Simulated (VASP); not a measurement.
Input of a VASP 6.6.1 run:

Contents of INCAR:

```
SYSTEM = Ni
PREC = Accurate
ENCUT = 600
EDIFF = 1E-6
ISMEAR = -1
SIGMA = 0.1
LREAL = .FALSE.
LASPH = .TRUE.
NELM = 120
ALGO = Normal
ISIF = 2
LWAVE = .FALSE.
LCHARG = .FALSE.
GGA = CA
NBANDS = 11
GGA_COMPAT = .FALSE.
```

KPOINTS

```
Automatic mesh
0
G
  16 16 16
  0 0 0
```

File POSCAR:

```
Ni
1.0
    2.2283100330      0.0000000000      0.0000000000
    0.0000000000      2.2283100330      0.0000000000
    0.0000000000      0.0000000000      2.2283100330
Ni
1
Direct
    0.0000000000      0.0000000000      0.0000000000
```

Potentials or basis: VASP PAW LDA potentials, release 64 (Ni).

Run with:

```sh
$ cat potpaw_LDA.64/Ni/POTCAR > POTCAR
$ mpirun -np 1 vasp_std > vasp.out
```

**Question.** Predict the pressure.

**Answer.** 8.1 GPa.

**Question.** What does it give for the band gap on the k mesh?

**Answer.** Zero (band 5 reaches 9.80 eV, above the bottom of band 6 at 8.34 eV).

Caveat: the run has no spin polarisation. Spin polarisation is off, so any magnetic state and its effect on volume and gap are missing.

Time and hardware: the LDA single point behind this needed 18 s of wall time on one MPI rank of AMD EPYC 7R13. The host was shared with other jobs.
